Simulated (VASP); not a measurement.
Here is a VASP 6.6.1 calculation.

File INCAR:

```
PREC = Accurate ; ENCUT = 600
EDIFF = 1E-6 ; ISMEAR = -1
SIGMA = 0.06122561905347299 ; LREAL = False
LASPH = True ; NELM = 120
ALGO = Normal ; ISIF = 2
LWAVE = False ; LCHARG = False
GGA = PE ; NBANDS = 16
GGA_COMPAT = False
```

Contents of KPOINTS:

```
Automatic mesh
0
Gamma
  12 12 12
```

Contents of POSCAR:

```
BrO2
1.0
    0.0000000000      2.6450647591      2.6450647591
    2.6450647591      0.0000000000      2.6450647591
    2.6450647591      2.6450647591      0.0000000000
Br O
1 2
Direct
    0.0000000000      0.0000000000      0.0000000000
    0.2500000000      0.2500000000      0.2500000000
    0.7500000000      0.7500000000      0.7500000000
```

Potentials or basis: VASP PAW PBE potentials, release 64 (Br, O).

The run is started by

```console
$ cat potpaw_PBE.64/Br/POTCAR potpaw_PBE.64/O/POTCAR > POTCAR
$ mpirun -np 1 vasp_std > vasp.out
```

Task: What does it give for the band gap on the k mesh?

Result: Zero (an odd number of electrons rules out a gap without spin polarisation).

Task: Predict the pressure.

Result: -0.3 GPa.

Caveat: an odd number of electrons without spin polarisation forces a metal; a magnetic or distorted state may lie lower.

Run time: the PBE single point behind this (3 atoms in its input) took 72 s of wall time on one MPI rank of Intel Xeon 8481C. The host was shared with other jobs, which can slow a run.
